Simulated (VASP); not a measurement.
# Ni (P6/mmm) in VASP: further runs

Runs on Ni. Level: LDA. Tasks: single point.

All numbers are computed with VASP 6.6.1; they aren't measurements. Logs are shortened: lines on timing, memory, paths and dates and some standing lists are left out, and cuts for length are marked.

## (1) The cell of the first run

Symmetry: P6/mmm, No. 191, hexagonal system. Conventional cell: a = 3.781 Å, b = 3.781 Å, c = 2.272 Å, α = 90.00°, β = 90.00°, γ = 120.00°. Ni (site symmetry 6/mmm) has 14 Ni at 2.27 to 2.46 Å within 3.0 Å. Within 2.9 Å of Ni (site symmetry -6m2) lie 11 Ni at 2.18 to 2.46 Å.

This isn't the form of Ni at room conditions, which is fcc.

## (2) Single point, LDA (9.38 Å³/atom)

Input file INCAR:

```
ALGO = Normal ; EDIFF = 1E-6
ENCUT = 520 ; GGA = CA
ISIF = 2 ; ISMEAR = -1
LASPH = T ; LCHARG = F
LREAL = F ; LWAVE = F
NBANDS = 22 ; NELM = 80
PREC = Accurate ; SIGMA = 0.1
```

Input file KPOINTS:

```
k-points
0
Gamma
  11 11 15
```

Input file POSCAR:

```
Ni
1.0
    3.7810375928      0.0000000000      0.0000000000
   -1.8905187964      3.2744746080      0.0000000000
    0.0000000000      0.0000000000      2.2722190475
Ni
3
Direct
    1.0000000000      0.0000000000      0.0000000000
    0.3333333333      0.6666666667      0.5000000000
    0.6666666667      0.3333333333      0.5000000000
```

Potentials or basis: VASP PAW LDA potentials, release 64 (Ni).

Launch:

```bash
$ cat potpaw_LDA.64/Ni/POTCAR > POTCAR
$ mpirun -np 1 vasp_std > vasp.out
```

OUTCAR:

```text
EDIFF = 1E-6
   ENCUT = 520
   GGA = CA
   ISIF = 2
   ISMEAR = -1
   LASPH = T
   LREAL = F
   NELM = 80
   PREC = Accurate

 ion  position               nearest neighbor table
   1  0.000  0.000  0.000-   2 2.46   3 2.46   2 2.46   3 2.46   2 2.46   2 2.46   3 2.46   3 2.46
                             3 2.46   3 2.46   2 2.46   2 2.46
   2  0.333  0.667  0.500-   3 2.18   3 2.18   3 2.18   1 2.46   1 2.46   1 2.46   1 2.46   1 2.46
                             1 2.46
   3  0.667  0.333  0.500-   2 2.18   2 2.18   2 2.18   1 2.46   1 2.46   1 2.46   1 2.46   1 2.46
                             1 2.46

  LATTYP: Found a hexagonal cell.
 ALAT       =     3.7810375928
 C/A-ratio  =     0.6009511918

  Lattice vectors:

 A1 = (   3.7810375928,   0.0000000000,   0.0000000000)
 A2 = (  -1.8905187964,   3.2744746080,   0.0000000000)
 A3 = (   0.0000000000,   0.0000000000,   2.2722190475)

Analysis of symmetry for initial positions (statically):
=====================================================================
 Subroutine PRICEL returns:
 Original cell was already a primitive cell.

 Routine SETGRP: Setting up the symmetry group for a
 hexagonal supercell.

 Subroutine GETGRP returns: Found 24 space group operations
 (whereof 24 operations were pure point group operations)
 out of a pool of 24 trial point group operations.

The static configuration has the point symmetry D_6h.

Analysis of symmetry for dynamics (positions and initial velocities):
=====================================================================
 Subroutine PRICEL returns:
 Original cell was already a primitive cell.

 Routine SETGRP: Setting up the symmetry group for a
 hexagonal supercell.

 Subroutine GETGRP returns: Found 24 space group operations
 (whereof 24 operations were pure point group operations)
 out of a pool of 24 trial point group operations.

The dynamic configuration has the point symmetry D_6h.

 Subroutine INISYM returns: Found 24 space group operations
 (whereof 24 operations are pure point group operations),
 and found     1 'primitive' translations

----------------------------------------------------------------------------------------

                                     Primitive cell

  volume of cell :      28.1321

  direct lattice vectors                    reciprocal lattice vectors
     3.781037593  0.000000000  0.000000000     0.264477667  0.152696252  0.000000000
    -1.890518796  3.274474608  0.000000000     0.000000000  0.305392504  0.000000000
     0.000000000  0.000000000  2.272219048     0.000000000  0.000000000  0.440098414

  length of vectors
     3.781037593  3.781037593  2.272219048     0.305392504  0.305392504  0.440098414

  position of ions in fractional coordinates (direct lattice)
     0.000000000  0.000000000  0.000000000
     0.333333333  0.666666667  0.500000000
     0.666666667  0.333333333  0.500000000

  ion indices of the primitive-cell ions
   primitive index   ion index
                 1           1
                 2           2
                 3           3

----------------------------------------------------------------------------------------

 KPOINTS: k-points

Automatic generation of k-mesh.
 Grid dimensions read from file:
 generate k-points for:   11   11   15

 Generating k-lattice:

  Cartesian coordinates                     Fractional coordinates (reciprocal lattice)
     0.024043424  0.013881477  0.000000000     0.090909091 -0.000000000  0.000000000
     0.000000000  0.027762955  0.000000000     0.000000000  0.090909091  0.000000000
     0.000000000  0.000000000  0.029339894     0.000000000  0.000000000  0.066666667

  Length of vectors
     0.027762955  0.027762955  0.029339894

  Shift w.r.t. Gamma in fractional coordinates (k-lattice)
     0.000000000  0.000000000  0.000000000

 Subroutine IBZKPT returns following result:
 ===========================================

 Found    128 irreducible k-points:

 Following reciprocal coordinates:
            Coordinates               Weight
  0.000000  0.000000  0.000000      1.000000
  0.090909  0.000000  0.000000      6.000000
  0.181818 -0.000000  0.000000      6.000000
  0.272727  0.000000  0.000000      6.000000
  0.363636  0.000000  0.000000      6.000000
  0.454545  0.000000  0.000000      6.000000
[... 16 lines left out ...]
  0.090909  0.090909  0.066667     12.000000
  0.181818  0.090909  0.066667     24.000000
 [... further k-points ...]
   k-points           NKPTS =    128   k-points in BZ     NKDIM =    128   number of bands    NBANDS=     22
   number of dos      NEDOS =    301   number of ions     NIONS =      3
   total plane-waves  NPLWV =  14112
   dimension x,y,z NGX =    28 NGY =   28 NGZ =   18
   dimension x,y,z NGXF=    56 NGYF=   56 NGZF=   36
   ions per type =               3
   NGX,Y,Z   is equivalent  to a cutoff of  12.31, 12.31, 13.17 a.u.
   NGXF,Y,Z  is equivalent  to a cutoff of  24.62, 24.62, 26.34 a.u.
 SYSTEM =  unknown system
   PREC   = accura    normal or accurate (medium, high low for compatibility)
   ISTART =      0    job   : 0-new  1-cont  2-samecut
   ICHARG =      2    charge: 1-file 2-atom 10-const
   ISPIN  =      1    spin polarized calculation?
   LNONCOLLINEAR =      F non collinear calculations
   LSORBIT =      F    spin-orbit coupling
   LASPH  =      T    aspherical Exc in radial PAW
   ENCUT  =  520.0 eV  38.22 Ry    6.18 a.u.   7.03  7.03  4.22*2*pi/ulx,y,z
   NELM   =     80;   NELMIN=  2; NELMDL= -5     # of ELM steps
   EDIFF  = 0.1E-05   stopping-criterion for ELM
   LREAL  =      F    real-space projection
   EDIFFG = 0.1E-04   stopping-criterion for IOM
   NSW    =      0    number of steps for IOM
   IBRION =     -1    ionic relax: 0-MD 1-quasi-New 2-CG
   NFREE  =      0    steps in history (QN), initial steepest desc. (CG)
   ISIF   =      2    stress and relaxation
   ISYM   =      2    0-nonsym 1-usesym 2-fastsym
   POTIM  = 0.5000    time-step for ionic-motion
   TEBEG  =    0.0;   TEEND  =   0.0 temperature during run
   PSTRESS=    0.0 pullay stress
   NELECT =      30.0000    total number of electrons
   NUPDOWN=      -1.0000    fix difference up-down
   EMIN   =  10.00;   EMAX   =-10.00  energy-range for DOS
   EFERMI =   0.00;   METHOD = LEGACY
   ISMEAR =    -1;   SIGMA  =   0.10  broadening in eV -4-tet -1-fermi 0-gaus
   EFERMI_NEDOS =   21; number of points for ismear=-14 and -15
   IALGO  =     38    algorithm
   IMIX   =      4    mixing-type and parameters
     AMIX     =   0.40;   BMIX     =  1.00
     AMIX_MAG =   1.60;   BMIX_MAG =  1.00
  volume/ion in A,a.u.               =       9.38        63.28
  Fermi-wavevector in a.u.,A,eV,Ry     =   1.672557  3.160675 38.061585  2.797448
  Thomas-Fermi vector in A             =   2.757683
   LORBIT       =      0    0 simple, 1 ext, 2 COOP (PROOUT), +10 PAW based schemes
   GGA     = CA    functional components
   LHFCALC =     F    Hartree Fock is set to
   AEXX    =    0.0000 exact exchange contribution
   IVDW    =     0    specifies the selected vdW correction
   LEPSILON=     F    determine dielectric tensor
   LRPA    =     F    only Hartree local field effects (RPA)
 non-spin polarized calculation
  energy-cutoff  :      520.00
  volume of cell :       28.13
 maximum number of plane-waves:       767
   NGX = 15   NGY = 15   NGZ =  9

 number of electron      29.9999998 magnetization

 Free energy of the ion-electron system (eV)
  ---------------------------------------------------
  ext. energy  EPLUGINS =         0.00000000
  ---------------------------------------------------
  free energy    TOTEN  =       -19.23150358 eV

  energy without entropy =      -19.00825174  energy(sigma->0) =      -19.11987766

 E-fermi :  11.2371     XC(G=0): -14.5056

 val. band max:       11.2368742587   @ k =   0.4545   0.0000   0.4667
 cond. band min:      11.2378849129   @ k =   0.4545   0.0909   0.0667
 fundamental gap:      0.0010106542
 Fermi energy:        11.2370864206

 k-point     1 :       0.0000    0.0000    0.0000
  band No.  band energies     occupation
      1       1.3020      2.00000
      2       6.4297      2.00000
      3       7.8593      2.00000
      4       7.8593      2.00000
      5       7.8648      2.00000
      6       7.8648      2.00000
[... 14 lines left out ...]
     21      21.1952      0.00000
     22      21.2909      0.00000

 k-point     2 :       0.0909    0.0000    0.0000
  band No.  band energies     occupation
      1       1.4285      2.00000
      2       6.4432      2.00000
      3       7.4717      2.00000
      4       7.6535      2.00000
      5       7.8416      2.00000
      6       8.1965      2.00000
[... 14 lines left out ...]
     21      21.7611      0.00000
     22      22.1761      0.00000

 k-point     3 :       0.1818   -0.0000    0.0000
  band No.  band energies     occupation
      1       1.8022      2.00000
      2       6.4287      2.00000
      3       7.0642      2.00000
      4       7.5620      2.00000
      5       7.5660      2.00000
      6       8.2630      2.00000
[... 14 lines left out ...]
     21      22.9001      0.00000
     22      24.4005      0.00000

 k-point     4 :       0.2727    0.0000    0.0000
  band No.  band energies     occupation
      1       2.4048      2.00000
      2       6.2298      2.00000
      3       6.7266      2.00000
      4       7.3148      2.00000
      5       7.5715      2.00000
      6       8.1861      2.00000
[... 14 lines left out ...]
     21      24.4476      0.00000
     22      26.9831      0.00000

 k-point     5 :       0.3636    0.0000    0.0000
  band No.  band energies     occupation
      1       3.2017      2.00000
      2       5.8696      2.00000
      3       6.1860      2.00000
      4       7.3708      2.00000
      5       7.6522      2.00000
      6       8.0251      2.00000
[... 417 lines left out ...]
 k-point    22 :       0.4545    0.0000    0.0667
  band No.  band energies     occupation
      1       4.2476      2.00000
      2       5.2113      2.00000
      3       5.9802      2.00000
      4       7.6206      2.00000
      5       7.7409      2.00000
      6       7.8720      2.00000
[... 14 lines left out ...]
     21      28.5550      0.00000
     22      29.6832      0.00000

 k-point    23 :       0.0909    0.0909    0.0667
  band No.  band energies     occupation
      1       1.8164      2.00000
      2       6.5411      2.00000
      3       7.2428      2.00000
      4       7.3238      2.00000
      5       7.9609      2.00000
      6       8.1348      2.00000
[... 14 lines left out ...]
     21      23.3812      0.00000
     22      23.4354      0.00000

 k-point    24 :       0.1818    0.0909    0.0667
  band No.  band energies     occupation
      1       2.3004      2.00000
      2       6.4258      2.00000
      3       6.8929      2.00000
      4       7.2272      2.00000
      5       7.8324      2.00000
      6       8.2775      2.00000
[... 14 lines left out ...]
     21      24.9193      0.00000
     22      25.8873      0.00000

 [... further k-points ...]
[... 5 lines left out ...]
  --------------------------------------------------------------------------------------
  -------------------------------------------------------------------------------------
  Total        4.3897632      4.3897632      4.1760624      0.0000000     -0.0000000      0.0000000
  in kB      250.0050938    250.0050938    237.8344394      0.0000000     -0.0000000      0.0000000
  external PRESSURE =     245.9482090 kB  Pullay stress =       0.0000000 kB

 VOLUME and BASIS-vectors are now :
 -----------------------------------------------------------------------------
  energy-cutoff  :      520.00
  volume of cell :       28.13
      direct lattice vectors                 reciprocal lattice vectors
     3.781037593  0.000000000  0.000000000     0.264477667  0.152696252  0.000000000
    -1.890518796  3.274474608  0.000000000     0.000000000  0.305392504  0.000000000
     0.000000000  0.000000000  2.272219048     0.000000000  0.000000000  0.440098414

 POSITION                                       TOTAL-FORCE (eV/Angst)
 -----------------------------------------------------------------------------------
      0.00000      0.00000      0.00000        -0.000000      0.000000      0.000000
     -0.00000      2.18298      1.13611        -0.000000      0.000000      0.000000
      1.89052      1.09149      1.13611         0.000000     -0.000000      0.000000
 -----------------------------------------------------------------------------------
    total drift:                                0.000000      0.000000     -0.000000

  FREE ENERGIE OF THE ION-ELECTRON SYSTEM (eV)
  ---------------------------------------------------
  free  energy   TOTEN  =       -19.2315035826 eV

  energy  without entropy=      -19.0082517447  energy(sigma->0) =      -19.11987766
```

Wall time 2 min (1 thread of Intel Xeon 8259CL, shared host); peak memory 0.17 GiB.

Results:

```yaml
Free_energy: -19.2315 eV
Pressure: 24.6 GPa
Band_gap_on_the_k_mesh: zero (bands 15 and 16 overlap by 0.70 eV)
```

Caveat: the cell stands under pressure; the run has no spin polarisation. Spin polarisation is off, so any magnetic state and its effect on volume and gap are missing.

[end of part 1 of 2]
